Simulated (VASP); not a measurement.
A run of VASP 6.6.1 is set up as follows.

File INCAR:

```
  PREC = Accurate
  ENCUT = 600
  EDIFF = 1E-6
  ISMEAR = 0
  SIGMA = 0.05
  LREAL = False
  LASPH = True
  NELM = 120
  ALGO = Normal
  ISIF = 2
  LWAVE = False
  LCHARG = False
  NBANDS = 18
  GGA_COMPAT = False
```

File KPOINTS:

```
regular mesh
0
Gamma
  8 8 8
```

POSCAR

```
HfO2
1.0
    0.0000000000      2.5883281828      2.3257441642
    2.5883281828      0.0000000000      2.3257441642
    2.5883281828      2.5883281828      0.0000000000
Hf O
1 2
Direct
    0.0000000000      0.0000000000      0.0000000000
    0.2500000000      0.2500000000      0.2500000000
    0.7500000000      0.7500000000      0.7500000000
```

Potentials or basis: VASP PAW LDA potentials, release 64 (Hf_pv, O).

Command:

```console
$ cat potpaw_LDA.64/Hf_pv/POTCAR potpaw_LDA.64/O/POTCAR > POTCAR
$ mpirun -np 1 vasp_std > vasp.out
```

**Question.** Predict the pressure.

**Answer.** -1.9 GPa.

**Question.** Predict the band gap on the k mesh.

**Answer.** 2.17 eV (least direct gap 2.61 eV).

Stress tensor (GPa, compression positive):
```
-19.76   0.00   0.00
  0.00 -19.76   0.00
  0.00   0.00  33.92
```

Caveat: the stress differs along the axes, from -20 to 34 GPa; spin-orbit coupling is left out, which moves the levels of the heavy elements. A k mesh can miss the band edges.

The LDA single point behind this (3 atoms in its input) took 47 s of wall time on one MPI rank of Intel Xeon (Emerald Rapids). The host was shared with other jobs, which can slow a run.
